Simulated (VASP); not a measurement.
# SrO: single point with PBE

SrO, a slab with vacuum:

```xyz
24
Lattice="14.6930 0.0000 0.0000 0.0000 3.6732 0.0000 0.0000 0.0000 19.7921" Properties=species:S:1:pos:R:3 pbc="T T T"
O     0.0000    0.0000    1.5000
O     1.8366    1.8366    4.0502
O     3.6732    0.0000    1.5000
O     5.5099    1.8366    4.0502
O     7.3465    0.0000    1.5000
O     9.1831    1.8366    4.0502
O    11.0197    0.0000    1.5000
O    12.8563    1.8366    4.0502
O     0.0000    0.0000    6.5539
O     3.6732    0.0000    6.5539
O     7.3465    0.0000    6.5539
O    11.0197    0.0000    6.5539
Sr    0.0000    0.0000    4.0401
Sr    1.8366    1.8366    1.5000
Sr    3.6732    0.0000    4.0401
Sr    5.5099    1.8366    1.5000
Sr    7.3465    0.0000    4.0401
Sr    9.1831    1.8366    1.5000
Sr   11.0197    0.0000    4.0401
Sr   12.8563    1.8366    1.5000
Sr    1.8366    1.8366    6.6032
Sr    5.5099    1.8366    6.6032
Sr    9.1831    1.8366    6.6032
Sr   12.8563    1.8366    6.6032
```

```
Program             : VASP 6.6.1
Task                : single point
Functional          : PBE
Potentials or basis : VASP PAW PBE potentials, release 64 (O, Sr_sv)
Cutoff              : 520 eV
k mesh              : 2 × 6 × 1
Occupations         : gaussian, width 0.05 eV
Spin                : no spin polarisation
```

```
Largest force          : 0.286 eV/Å
Band gap on the k mesh : 2.32 eV
```

Forces on the atoms (eV/Å):
```
O    0.000  0.000  0.225
O    0.000  0.000  0.004
O    0.000  0.000  0.225
O    0.000  0.000  0.004
O    0.000  0.000  0.225
O    0.000  0.000  0.004
O    0.000  0.000  0.225
O    0.000  0.000  0.004
O    0.000  0.000  0.023
O    0.000  0.000  0.023
O    0.000  0.000  0.023
O    0.000  0.000  0.023
Sr   0.000  0.000  0.000
Sr   0.000  0.000 -0.286
Sr   0.000  0.000  0.000
Sr   0.000  0.000 -0.286
Sr   0.000  0.000  0.000
Sr   0.000  0.000 -0.286
Sr   0.000  0.000  0.000
Sr   0.000  0.000 -0.286
Sr   0.000  0.000  0.034
Sr   0.000  0.000  0.034
Sr   0.000  0.000  0.034
Sr   0.000  0.000  0.034
```

Levels at points of the mesh, in eV from the valence-band top:
| k point | band 94 | band 95 | band 96 | band 97 | band 98 | band 99 |
| --- | --- | --- | --- | --- | --- | --- |
| (0.00, 0.00, 0.00) | -0.15 | 0.00 | 0.00 | 2.32 | 2.77 | 3.05 |
| (0.50, 0.00, 0.00) | -0.30 | -0.16 | -0.16 | 2.53 | 2.53 | 2.94 |
| (0.00, 0.50, 0.00) | -0.25 | -0.25 | -0.08 | 3.68 | 3.68 | 4.51 |
| (0.50, 0.50, 0.00) | -0.36 | -0.15 | -0.15 | 3.91 | 3.91 | 3.92 |

It took 10 min on 4 MPI ranks on Intel(R) Xeon(R) Platinum 8488C (Sapphire Rapids), with other jobs on the host, peak memory 1.3 GiB a rank.
